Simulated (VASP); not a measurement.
# AlRu (Pm-3m) in VASP: a series of runs

The runs below take AlRu through electric field gradients, with PBE, r2SCAN.

Program: VASP 6.6.1. These are calculated values, not measurements. Logs are shortened: lines on timing, memory, paths and dates and some standing lists are left out, and cuts for length are marked.

## (1) The cell of the first run

The structure is cubic, space group Pm-3m (No. 221). The conventional cell has a = 2.992 Å, b = 2.992 Å, c = 2.992 Å, α = 90.00°, β = 90.00°, γ = 90.00°. Al (site symmetry m-3m) has 8 Ru at 2.59 Å and 6 Al at 2.99 Å within 3.4 Å. Ru (site symmetry m-3m) has 8 Al at 2.59 Å and 6 Ru at 2.99 Å within 3.4 Å.

## (2) Electric field gradients, PBE

Input file INCAR:

```
SYSTEM = AlRu
ALGO = Normal
EDIFF = 1E-8
ENCUT = 400
GGA = PE
GGA_COMPAT = .False.
ISIF = 2
ISMEAR = -1
LASPH = .True.
LCHARG = .False.
LEFG = .True.
LREAL = .False.
LWAVE = .False.
NBANDS = 16
NELM = 120
PREC = Accurate
SIGMA = 0.05
```

Input file KPOINTS:

```
k-points
0
Gamma
  16 16 16
  0 0 0
```

Input file POSCAR:

```
AlRu
1.0
    2.9916000000      0.0000000000      0.0000000000
    0.0000000000      2.9916000000      0.0000000000
    0.0000000000      0.0000000000      2.9916000000
Al Ru
1 1
Direct
    0.0000000000      0.0000000000      0.0000000000
    0.5000000000      0.5000000000      0.5000000000
```

Potentials or basis: VASP PAW PBE potentials, release 64 (Al, Ru_pv).

On the command line:

```
$ cat potpaw_PBE.64/Al/POTCAR potpaw_PBE.64/Ru_pv/POTCAR > POTCAR
$ mpirun -np 1 vasp_std > vasp.out
```

OUTCAR:

```text
SYSTEM = AlRu
   EDIFF = 1E-8
   ENCUT = 400
   GGA = PE
   ISIF = 2
   ISMEAR = -1
   LASPH = .True.
   LREAL = .False.
   NELM = 120
   PREC = Accurate

 ion  position               nearest neighbor table
   1  0.000  0.000  0.000-   2 2.59   2 2.59   2 2.59   2 2.59   2 2.59   2 2.59   2 2.59   2 2.59

   2  0.500  0.500  0.500-   1 2.59   1 2.59   1 2.59   1 2.59   1 2.59   1 2.59   1 2.59   1 2.59

  LATTYP: Found a simple cubic cell.
 ALAT       =     2.9916000000

  Lattice vectors:

 A1 = (   2.9916000000,   0.0000000000,   0.0000000000)
 A2 = (   0.0000000000,   2.9916000000,   0.0000000000)
 A3 = (   0.0000000000,   0.0000000000,   2.9916000000)

Analysis of symmetry for initial positions (statically):
=====================================================================
 Subroutine PRICEL returns:
 Original cell was already a primitive cell.

 Routine SETGRP: Setting up the symmetry group for a
 simple cubic supercell.

 Subroutine GETGRP returns: Found 48 space group operations
 (whereof 48 operations were pure point group operations)
 out of a pool of 48 trial point group operations.

The static configuration has the point symmetry O_h .

Analysis of symmetry for dynamics (positions and initial velocities):
=====================================================================
 Subroutine PRICEL returns:
 Original cell was already a primitive cell.

 Routine SETGRP: Setting up the symmetry group for a
 simple cubic supercell.

 Subroutine GETGRP returns: Found 48 space group operations
 (whereof 48 operations were pure point group operations)
 out of a pool of 48 trial point group operations.

The dynamic configuration has the point symmetry O_h .

 Subroutine INISYM returns: Found 48 space group operations
 (whereof 48 operations are pure point group operations),
 and found     1 'primitive' translations

----------------------------------------------------------------------------------------

                                     Primitive cell

  volume of cell :      26.7738

  direct lattice vectors                    reciprocal lattice vectors
     2.991600000  0.000000000  0.000000000     0.334269287  0.000000000  0.000000000
     0.000000000  2.991600000  0.000000000     0.000000000  0.334269287  0.000000000
     0.000000000  0.000000000  2.991600000     0.000000000  0.000000000  0.334269287

  length of vectors
     2.991600000  2.991600000  2.991600000     0.334269287  0.334269287  0.334269287

  position of ions in fractional coordinates (direct lattice)
     0.000000000  0.000000000  0.000000000
     0.500000000  0.500000000  0.500000000

  ion indices of the primitive-cell ions
   primitive index   ion index
                 1           1
                 2           2

----------------------------------------------------------------------------------------

 KPOINTS: k-points

Automatic generation of k-mesh.
 Grid dimensions read from file:
 generate k-points for:   16   16   16

 Generating k-lattice:

  Cartesian coordinates                     Fractional coordinates (reciprocal lattice)
     0.020891830  0.000000000  0.000000000     0.062500000  0.000000000  0.000000000
     0.000000000  0.020891830  0.000000000     0.000000000  0.062500000  0.000000000
     0.000000000  0.000000000  0.020891830     0.000000000  0.000000000  0.062500000

  Length of vectors
     0.020891830  0.020891830  0.020891830

  Shift w.r.t. Gamma in fractional coordinates (k-lattice)
     0.000000000  0.000000000  0.000000000

 Subroutine IBZKPT returns following result:
 ===========================================

 Found    165 irreducible k-points:

 Following reciprocal coordinates:
            Coordinates               Weight
  0.000000  0.000000  0.000000      1.000000
  0.062500  0.000000  0.000000      6.000000
  0.125000  0.000000  0.000000      6.000000
  0.187500  0.000000  0.000000      6.000000
  0.250000  0.000000  0.000000      6.000000
  0.312500  0.000000  0.000000      6.000000
[... 16 lines left out ...]
  0.437500  0.125000  0.000000     24.000000
  0.500000  0.125000  0.000000     12.000000
 [... further k-points ...]
   k-points           NKPTS =    165   k-points in BZ     NKDIM =    165   number of bands    NBANDS=     16
   number of dos      NEDOS =    301   number of ions     NIONS =      2
   total plane-waves  NPLWV =   8000
   dimension x,y,z NGX =    20 NGY =   20 NGZ =   20
   dimension x,y,z NGXF=    40 NGYF=   40 NGZF=   40
   ions per type =               1   1
   NGX,Y,Z   is equivalent  to a cutoff of  11.11, 11.11, 11.11 a.u.
   NGXF,Y,Z  is equivalent  to a cutoff of  22.23, 22.23, 22.23 a.u.
 SYSTEM =  AlRu
   PREC   = accura    normal or accurate (medium, high low for compatibility)
   ISTART =      0    job   : 0-new  1-cont  2-samecut
   ICHARG =      2    charge: 1-file 2-atom 10-const
   ISPIN  =      1    spin polarized calculation?
   LNONCOLLINEAR =      F non collinear calculations
   LSORBIT =      F    spin-orbit coupling
   LASPH  =      T    aspherical Exc in radial PAW
   ENCUT  =  400.0 eV  29.40 Ry    5.42 a.u.   4.88  4.88  4.88*2*pi/ulx,y,z
   NELM   =    120;   NELMIN=  2; NELMDL= -5     # of ELM steps
   EDIFF  = 0.1E-07   stopping-criterion for ELM
   LREAL  =      F    real-space projection
   EDIFFG = 0.1E-06   stopping-criterion for IOM
   NSW    =      0    number of steps for IOM
   IBRION =     -1    ionic relax: 0-MD 1-quasi-New 2-CG
   NFREE  =      0    steps in history (QN), initial steepest desc. (CG)
   ISIF   =      2    stress and relaxation
   ISYM   =      2    0-nonsym 1-usesym 2-fastsym
   POTIM  = 0.5000    time-step for ionic-motion
   TEBEG  =    0.0;   TEEND  =   0.0 temperature during run
   PSTRESS=    0.0 pullay stress
   NELECT =      17.0000    total number of electrons
   NUPDOWN=      -1.0000    fix difference up-down
   EMIN   =  10.00;   EMAX   =-10.00  energy-range for DOS
   EFERMI =   0.00;   METHOD = LEGACY
   ISMEAR =    -1;   SIGMA  =   0.05  broadening in eV -4-tet -1-fermi 0-gaus
   EFERMI_NEDOS =   21; number of points for ismear=-14 and -15
   IALGO  =     38    algorithm
   IMIX   =      4    mixing-type and parameters
     AMIX     =   0.40;   BMIX     =  1.00
     AMIX_MAG =   1.60;   BMIX_MAG =  1.00
  volume/ion in A,a.u.               =      13.39        90.34
  Fermi-wavevector in a.u.,A,eV,Ry     =   1.407087  2.659009 26.938090  1.979894
  Thomas-Fermi vector in A             =   2.529382
   LORBIT       =      0    0 simple, 1 ext, 2 COOP (PROOUT), +10 PAW based schemes
   GGA     = PE    functional components
   LHFCALC =     F    Hartree Fock is set to
   AEXX    =    0.0000 exact exchange contribution
   IVDW    =     0    specifies the selected vdW correction
   LEPSILON=     F    determine dielectric tensor
   LRPA    =     F    only Hartree local field effects (RPA)
 non-spin polarized calculation
  energy-cutoff  :      400.00
  volume of cell :       26.77
 maximum number of plane-waves:       500
 NGX is ok and might be reduce to    20

 number of electron      16.9999981 magnetization

 Free energy of the ion-electron system (eV)
  ---------------------------------------------------
  ext. energy  EPLUGINS =         0.00000000
  ---------------------------------------------------
  free energy    TOTEN  =       -14.25978858 eV

  energy without entropy =      -14.24578246  energy(sigma->0) =      -14.25278552

 E-fermi :  10.7336     XC(G=0): -12.5660

 val. band max:       10.7307475402   @ k =   0.4375   0.4375   0.1250
 cond. band min:      10.7410077155   @ k =   0.0625   0.0625   0.0625
 fundamental gap:      0.0102601753
 Fermi energy:        10.7336131565

 k-point     1 :       0.0000    0.0000    0.0000
  band No.  band energies     occupation
      1     -31.0474      2.00000
      2     -31.0474      2.00000
      3     -31.0474      2.00000
      4       1.0424      2.00000
      5       7.1518      2.00000
      6       7.1518      2.00000
[... 8 lines left out ...]
     15      22.8561      0.00000
     16      25.8246      0.00000
[... 419 lines left out ...]
 k-point    24 :       0.5000    0.1250    0.0000
  band No.  band energies     occupation
      1     -31.2529      2.00000
      2     -31.0595      2.00000
      3     -31.0274      2.00000
      4       5.1673      2.00000
      5       5.2028      2.00000
      6       8.1170      2.00000
[... 8 lines left out ...]
     15      22.8565      0.00000
     16      23.1152      0.00000

 [... further k-points ...]

------------------------ aborting loop because EDIFF is reached ----------------------------------------

  FORCE on cell =-STRESS in cart. coord.  units (eV):
  Direction    XX          YY          ZZ          XY          YZ          ZX
  --------------------------------------------------------------------------------------
  -------------------------------------------------------------------------------------
  Total        0.3528984      0.3528984      0.3528984      0.0000000      0.0000000     -0.0000000
  in kB       21.1178508     21.1178508     21.1178508      0.0000000      0.0000000     -0.0000000
  external PRESSURE =      21.1178508 kB  Pullay stress =       0.0000000 kB

 VOLUME and BASIS-vectors are now :
 -----------------------------------------------------------------------------
  energy-cutoff  :      400.00
  volume of cell :       26.77
      direct lattice vectors                 reciprocal lattice vectors
     2.991600000  0.000000000  0.000000000     0.334269287  0.000000000  0.000000000
     0.000000000  2.991600000  0.000000000     0.000000000  0.334269287  0.000000000
     0.000000000  0.000000000  2.991600000     0.000000000  0.000000000  0.334269287

 POSITION                                       TOTAL-FORCE (eV/Angst)
 -----------------------------------------------------------------------------------
      0.00000      0.00000      0.00000         0.000000      0.000000      0.000000
      1.49580      1.49580      1.49580         0.000000      0.000000      0.000000
 -----------------------------------------------------------------------------------
    total drift:                               -0.000000      0.000000     -0.000000

  FREE ENERGIE OF THE ION-ELECTRON SYSTEM (eV)
  ---------------------------------------------------
  free  energy   TOTEN  =       -14.2597885821 eV

  energy  without entropy=      -14.2457824611  energy(sigma->0) =      -14.25278552

 Electric field gradients (V/A^2)
---------------------------------------------------------------------
 ion       V_xx      V_yy      V_zz      V_xy      V_xz      V_yz
---------------------------------------------------------------------
   1       0.000     0.000    -0.000     0.000    -0.000    -0.000
   2      -0.000    -0.000     0.000     0.000    -0.000    -0.000
---------------------------------------------------------------------

 Electric field gradients after diagonalization (V/A^2)
 (convention: |V_zz| > |V_xx| > |V_yy|)
----------------------------------------------------------------------
 ion       V_xx      V_yy      V_zz     asymmetry (V_yy - V_xx)/ V_zz
----------------------------------------------------------------------
   1       0.000     0.000    -0.000       0.111
   2      -0.000     0.000    -0.000      -0.658
----------------------------------------------------------------------

           NMR quadrupolar parameters

 Cq : quadrupolar parameter    Cq=e*Q*V_zz/h
 eta: asymmetry parameters     (V_yy - V_xx)/ V_zz
 Q  : nuclear electric quadrupole moment in mb (millibarn)
----------------------------------------------------------------------
 ion       Cq(MHz)       eta       Q (mb)
----------------------------------------------------------------------
   1      -0.000       0.111       1.000
   2      -0.000      -0.658       1.000
----------------------------------------------------------------------
```

It took 32 s on 1 thread of Intel Xeon (Emerald Rapids), shared host; peak memory 0.16 GiB.

Results:

| Property | Result |
| --- | --- |
| Free energy | -14.2598 eV |
| Pressure | 2.1 GPa |
| Band gap on the k mesh | zero (an odd number of electrons rules out a gap without spin polarisation) |
| Largest electric field gradient by atom | under 0.05 V/Å² on every atom |

## (3) Electric field gradients, r2SCAN

POSCAR is that of step 2.

Input file INCAR.step1:

```
SYSTEM = AlRu
PREC = Accurate
ENCUT = 440
ISMEAR = -1
SIGMA = 0.05
LREAL = .FALSE.
LASPH = .TRUE.
NELM = 120
NBANDS = 16
GGA = PE
ALGO = Normal
EDIFF = 1E-5
LWAVE = .TRUE.
LCHARG = .FALSE.
GGA_COMPAT = .FALSE.
```

Input file INCAR.step2:

```
SYSTEM = AlRu
PREC = Accurate
ENCUT = 440
EDIFF = 1E-8
ISMEAR = -1
SIGMA = 0.05
LREAL = .FALSE.
LASPH = .TRUE.
NELM = 120
ALGO = Normal
ISIF = 2
LWAVE = .FALSE.
LCHARG = .FALSE.
METAGGA = R2SCAN
LMIXTAU = .TRUE.
LEFG = .TRUE.
NBANDS = 16
ISTART = 1
GGA_COMPAT = .FALSE.
```

Input file KPOINTS:

```
Automatic mesh
0
G
  16 16 16
  0 0 0
```

Potentials or basis: VASP PAW PBE potentials, release 64 (Al, Ru_pv).

On the command line:

```
$ cat potpaw_PBE.64/Al/POTCAR potpaw_PBE.64/Ru_pv/POTCAR > POTCAR
$ cp INCAR.step1 INCAR
$ mpirun -np 1 vasp_std > vasp.out
$ cp INCAR.step2 INCAR
$ mpirun -np 1 vasp_std > vasp.out
```

OUTCAR:

```text
SYSTEM = AlRu
   PREC = Accurate
   ENCUT = 440
   EDIFF = 1E-8
   ISMEAR = -1
   LREAL = .FALSE.
   LASPH = .TRUE.
   NELM = 120
   ISIF = 2
   METAGGA = R2SCAN
   ISTART = 1

 ion  position               nearest neighbor table
   1  0.000  0.000  0.000-   2 2.59   2 2.59   2 2.59   2 2.59   2 2.59   2 2.59   2 2.59   2 2.59

   2  0.500  0.500  0.500-   1 2.59   1 2.59   1 2.59   1 2.59   1 2.59   1 2.59   1 2.59   1 2.59

  LATTYP: Found a simple cubic cell.
 ALAT       =     2.9916000000

  Lattice vectors:

[... 667 lines left out ...]

  FREE ENERGIE OF THE ION-ELECTRON SYSTEM (eV)
  ---------------------------------------------------
  free  energy   TOTEN  =       -33.6146273918 eV

  energy  without entropy=      -33.6015131126  energy(sigma->0) =      -33.60807025

 Electric field gradients (V/A^2)
---------------------------------------------------------------------
 ion       V_xx      V_yy      V_zz      V_xy      V_xz      V_yz
---------------------------------------------------------------------
   1      -0.000    -0.000     0.000     0.000     0.000     0.000
   2       0.000     0.000     0.000     0.000     0.000     0.000
---------------------------------------------------------------------

 Electric field gradients after diagonalization (V/A^2)
 (convention: |V_zz| > |V_xx| > |V_yy|)
----------------------------------------------------------------------
 ion       V_xx      V_yy      V_zz     asymmetry (V_yy - V_xx)/ V_zz
----------------------------------------------------------------------
   1       0.000    -0.000    -0.000       1.881
   2       0.000     0.000     0.000      -0.090
----------------------------------------------------------------------

           NMR quadrupolar parameters

 Cq : quadrupolar parameter    Cq=e*Q*V_zz/h
 eta: asymmetry parameters     (V_yy - V_xx)/ V_zz
 Q  : nuclear electric quadrupole moment in mb (millibarn)
----------------------------------------------------------------------
 ion       Cq(MHz)       eta       Q (mb)
----------------------------------------------------------------------
   1      -0.000       1.881       1.000
   2       0.000      -0.090       1.000
----------------------------------------------------------------------
```

Wall time 81 s (1 thread of Intel Xeon 8481C, shared host); peak memory 0.17 GiB.

What came out:

```yaml
Free_energy: -33.6146 eV
Pressure: -2.0 GPa
Band_gap_on_the_k_mesh: zero (an odd number of electrons rules out a gap without spin polarisation)
Largest_electric_field_gradient_by_atom: under 0.05 V/Å² on every atom
```

Levels at points of the mesh, in eV from the Fermi level:
| k point | band 7 | band 8 | band 9 | band 10 | band 11 | band 12 |
| --- | --- | --- | --- | --- | --- | --- |
| (0.00, 0.00, 0.00) | 0.16 | 0.16 | 0.16 | 6.50 | 6.50 | 6.50 |
| (0.50, 0.00, 0.00) | -1.70 | -1.70 | 0.42 | 2.50 | 7.73 | 10.36 |
| (0.50, 0.50, 0.00) | -1.49 | -1.26 | -1.26 | 1.71 | 5.64 | 6.75 |
| (0.50, 0.50, 0.50) | 1.81 | 1.81 | 3.19 | 4.31 | 4.31 | 4.31 |

Caveat: the PAW data sets were made with another functional, which shifts forces and pressure a little.
